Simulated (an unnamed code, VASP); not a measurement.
# One calculation of Co, two programs

```xyz
2
Lattice="2.4720 0.0000 0.0000 -1.2360 2.1408 0.0000 0.0000 0.0000 4.0211" Properties=species:S:1:pos:R:3 pbc="T T T"
Co    1.2360    0.7136    3.0159
Co    0.0000    1.4272    1.0053
```

Alike in both runs: task single point; functional PBEsol; k mesh 10 × 10 × 6; occupations fermi-dirac, width 0.05 eV; collinear spin; fixed moment 1 μB.

```csv
,VASP,unnamed code
version,VASP 6.6.1,unnamed code
potentials or method,"VASP PAW PBE potentials, release 64 (Co_sv)",unnamed-code PAW
plane-wave cutoff (eV),690,420
valence electrons in the cell,34,34
```

The unnamed code gave:

* pressure (GPa): -16.5
* traceless stress, the component that is largest in VASP (GPa): -1.57
* net moment per atom (μB): 0.50
* size of the moment on the site where the two differ most (μB): 0.53

Task: Which values does VASP return?

Result: Pressure (GPa): -17.6; traceless stress, the component that is largest in VASP (GPa): -1.55; net moment per atom (μB): 0.50; size of the moment on the site where the two differ most (μB): 0.53.

VASP's potentials were made for PBE, not for PBEsol. Site moments also hang on the region over which each program counts them.

Run times:

|  | VASP | unnamed code |
| --- | --- | --- |
| wall time | not given | 2.1 s |
| run on | 1 core | 2 threads |
| processor | AMD EPYC 9R45 (Zen 5) | Arm Neoverse V2 |
| launch command | `mpirun -np 1 vasp_std > vasp.out` | `dft run input.yaml --threads 2 --pin off --max-ram 5632MiB --backend cpu --events-out ev --progress --plain --runs-dir out` |

Each run was timed once on a host shared with other jobs, which can slow it. A time includes anything else that the run computed. The unnamed code was a development build.
